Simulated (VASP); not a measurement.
TiB2, 3 atoms in the cell. The structure is hexagonal, space group P6/mmm (No. 191). The conventional cell has a = 3.000 Å, b = 3.000 Å, c = 3.300 Å, α = 90.00°, β = 90.00°, γ = 120.00°. Within 3.4 Å of Ti (site symmetry 6/mmm) lie 12 B at 2.39 Å and 8 Ti at 3.00 to 3.30 Å. B (site symmetry -6m2) has 3 B at 1.73 Å within 2.3 Å. 

* Program: VASP 6.6.1
* Task: relaxation of cell and atoms
* Functional: PBE
* Potentials or basis: VASP PAW PBE potentials, release 64 (Ti_sv, B)
* Cutoff: 500 eV
* k mesh: 8 × 8 × 6
* Occupations: fermi-dirac, width 0.05 eV
* Spin: no spin polarisation
* Dipole correction: no
* Further INCAR settings: ALGO = Normal; EDIFF = 1e-07; IBRION = 2; EDIFFG = -0.03; NSW = 80; ISIF = 3

Potentials or basis: VASP PAW PBE potentials, release 64 (Ti_sv, B).

Run with:

```sh
$ cat potpaw_PBE.64/Ti_sv/POTCAR potpaw_PBE.64/B/POTCAR > POTCAR
$ mpirun -np 1 vasp_std > vasp.out
```

Hardware: 1 thread of Intel Xeon 8481C, with other jobs on the host.

**Question.** How long does it take, and how much memory?

**Answer.** It took 35 s on 1 thread of Intel Xeon 8481C (shared host), peak memory 0.14 GiB. Counts: scf iterations 49, k points 40, ion steps 5.
